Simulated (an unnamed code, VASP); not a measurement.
# Two plane-wave programs on NaCl

INCAR

```
SYSTEM = NaCl
ALGO = Normal
EDIFF = 1E-7
ENCUT = 520
GGA = PE
ISIF = 2
ISMEAR = 0
LASPH = .True.
LCHARG = .False.
LREAL = .False.
LWAVE = .False.
NBANDS = 22
NELM = 80
PREC = Accurate
SIGMA = 0.01
```

KPOINTS

```
k-points
0
Gamma
  6 6 4
  0 0 0
```

POSCAR

```
NaCl
1.0
    4.0330371356      0.0000000000      0.0000000000
   -2.0165185678      3.4927126138      0.0000000000
    0.0000000000      0.0000000000      6.9729499675
Na Cl
2 2
Direct
    0.0000000000      0.0000000000      0.0000000000
    0.0000000000      0.0000000000      0.5000000000
    0.3333333333      0.6666666667      0.2500000000
    0.6666666667      0.3333333333      0.7500000000
```

Input for the unnamed code:

```yaml
crystal:
  lattice:
    - [4.0330371356, 0.0, 0.0]
    - [-2.0165185678, 3.4927126138, 0.0]
    - [0.0, 0.0, 6.9729499675]
  atoms:
    - { symbol: Na, position: [0.0, 0.0, 0.0] }
    - { symbol: Na, position: [0.0, 0.0, 0.5] }
    - { symbol: Cl, position: [0.3333333333, 0.6666666667, 0.25] }
    - { symbol: Cl, position: [0.6666666667, 0.3333333333, 0.75] }
kpoints:
  mp_grid: { grid: [6, 6, 4] }
hamiltonian:
  xc: pbe
scf:
  occupations: { method: fixed }
  n_extra_bands: 5
output:
  forces: true
  stress: true
  eigenvalues: true
```

Alike in both runs: task single point; functional PBE; k mesh 6 × 6 × 4; no spin polarisation.

```csv
,VASP,unnamed code
version,VASP 6.6.1,unnamed code
potentials or method,"VASP PAW PBE potentials, release 64 (Na_pv, Cl)","plane waves, PAW"
plane-wave cutoff (eV),520,420
occupations,"gaussian, width 0.01 eV",fixed
valence electrons in the cell,28,32
```

```csv
,VASP,unnamed code,unnamed code less VASP
gap on the k mesh at the Fermi level (eV),4.69,4.69,0.000
pressure (GPa),-1.2,-1.2,+0.03
```

VASP's potentials hold 28 valence electrons a cell and the unnamed code's 32, so a difference there can come from the potentials and not from the codes.

Cost of the runs:

- unnamed code: 1.2 s of wall time on 2 threads of an Arm Neoverse V2, started by `dft run input.yaml --threads 2 --pin off --max-ram 2764MiB --backend cpu --events-out ev --progress --plain --runs-dir out`.

Each time is that of a single run on a shared host, so it is rough. A run may also have computed things that aren't shown. The unnamed code was a development build.
